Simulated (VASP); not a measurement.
Runs of VASP 6.6.1 on SiGe. The structure is trigonal, space group R-3m (No. 166). Conventional cell: a = 3.925 Å, b = 3.925 Å, c = 19.232 Å, α = 90.00°, β = 90.00°, γ = 120.00°. Si (site symmetry 3m) has 3 Si at 2.39 Å and 1 Ge at 2.40 Å within 3.2 Å. Ge (site symmetry 3m) has 1 Si at 2.40 Å and 3 Ge at 2.42 Å within 3.2 Å. 

```csv
level,potentials or basis,k mesh,cutoff (eV),gap on the mesh (eV),pressure (GPa),largest force (eV/Å)
PBE,"VASP PAW PBE potentials, release 64 (Si, Ge_d)",4 × 4 × 4,500,0.51,2.3,0.08
PBE,"VASP PAW PBE potentials, release 64 (Si, Ge_d)",6 × 6 × 6,500,0.51,2.1,0.07
LDA,"VASP PAW LDA potentials, release 64 (Si, Ge_d)",4 × 4 × 4,500,(a),-1.9,0.01
r2SCAN,"VASP PAW PBE potentials, release 64 (Si, Ge_d)",4 × 4 × 4,550,0.77,(b),0.03
```

Alike in all rows: task single point; no spin polarisation; cell as given; smearing gaussian 0.01 eV.

**Question.** Estimate the missing entries.

**Answer.** (a) 0.37; (b) 0.1.

Caveats: some runs use coarse meshes; semilocal functionals underestimate gaps, and a narrow one can read as zero; the PAW data sets were made with another functional, which shifts forces and pressure a little (at least some runs).

A k mesh can miss the band edges, and the runs leave out spin-orbit coupling on Ge.

Wall times with 4 atoms in the input: LDA single point, 70 s; PBE single point (2 runs), 81 s to 2.6 min each; r2SCAN single point, 5.6 min. They ran on one MPI rank of various AMD EPYC and Intel Xeon processors. Launch command: `mpirun -np 1 vasp_std > vasp.out`. This isn't a like-for-like benchmark. The hosts were shared with other jobs.
